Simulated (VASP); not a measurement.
Here is a VASP 6.6.1 calculation.

File INCAR:

```
SYSTEM = V
PREC = Accurate ; ENCUT = 600
EDIFF = 1E-7 ; ISMEAR = -1
SIGMA = 0.05 ; LREAL = .FALSE.
LASPH = .TRUE. ; NELM = 60
ALGO = Normal ; ISIF = 3
LWAVE = .FALSE. ; LCHARG = .FALSE.
GGA = PE ; IBRION = 2
NSW = 32 ; EDIFFG = -0.005
PSTRESS = 2200.0
```

Contents of KPOINTS:

```
regular mesh
0
G
  19 19 11
  0 0 0
```

Contents of POSCAR:

```
V
1.0
    2.1896667996      0.0000000000      0.0000000000
   -1.0948333998      1.8963070742      0.0000000000
    0.0000000000      0.0000000000      3.9993035896
V
2
Direct
    0.3333333333      0.6666666667      0.2500000000
    0.6666666667      0.3333333333      0.7500000000
```

Potentials or basis: VASP PAW PBE potentials, release 64 (V_sv).

The run is started by

```sh
$ cat potpaw_PBE.64/V_sv/POTCAR > POTCAR
$ mpirun -np 1 vasp_std > vasp.out
```

Q: What does it give for the relaxed volume?

A: 8.35 Å³/atom.

Q: What does it give for the band gap on the k mesh?

A: Zero (bands 13 and 14 overlap by 3.50 eV).

Final structure:
```
V
1.0
     2.19801    0.00000    0.00000
    -1.09901    1.90353    0.00000
     0.00000    0.00000    3.99368
V
2
Cartesian
  0.0000 1.2690 0.9984
  1.0990 0.6345 2.9953
```

Caveat: the cell is relaxed towards a set pressure, so the run minimises the enthalpy, not the energy.

The PBE cell relaxation behind this (2 atoms in its input) needed 6.9 min of wall time on one MPI rank of Intel Xeon 8259CL. The host was shared with other jobs, which can slow a run.
